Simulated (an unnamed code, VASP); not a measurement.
**Two plane-wave programs on TaGe2N3**

```xyz
6
Lattice="5.1266 0.0000 0.0000 -2.5633 4.4398 0.0000 0.0000 0.0000 3.8555" Properties=species:S:1:pos:R:3 pbc="T T T"
Ta    0.0000    0.0000    0.0000
Ge    0.0000    2.9598    0.0000
Ge    2.5633    1.4799    0.0000
N     0.0000    2.9598    1.9277
N     2.5633    1.4799    1.9277
N     0.0000    0.0000    1.9277
```

Alike in both runs: functional PBE; k mesh 6 × 6 × 4; occupations gaussian, width 0.1 eV; no spin polarisation.

The unnamed code relaxed the structure, and its values are those at the end. VASP's run is a single point on that final structure, the one shown.

```csv
,VASP,unnamed code
version,VASP 6.6.1,unnamed code
potentials or method,"VASP PAW PBE potentials, release 64 (Ta_sv_GW, Ge_d, N)","scalar-relativistic, plane waves, PAW"
plane-wave cutoff (eV),700,420
valence electrons in the cell,56,56
```

|  | VASP | unnamed code | unnamed code less VASP |
| --- | --- | --- | --- |
| gap on the k mesh at the Fermi level (eV) | none | none | - |
| pressure (GPa) | -0.4 | -0.1 | +0.31 |

A gap of «none» marks a metal or a gap that the smearing closes. With one functional, cell and mesh, what is left measures potentials, basis and numerics.

The k mesh is coarse, so the values compare programs but aren't converged. Neither program's run includes spin-orbit coupling.

How long it took:

|  | unnamed code | VASP |
| --- | --- | --- |
| wall time | 23 s | not given |
| run on | 1 thread | 1 core |
| processor | Intel Xeon Platinum 8375C (Ice Lake) | Intel Xeon Platinum 8375C (Ice Lake) |
| launch command | `dft run input.yaml --threads 1 --pin off --max-ram 2048MiB --backend cpu --events-out ev --progress --plain --runs-dir out` | `mpirun -np 1 vasp_std > vasp.out` |

Each time is that of a single run on a shared host, so it is rough. The unnamed code's time covers its whole relaxation, of 6 steps. The unnamed code was a development build.
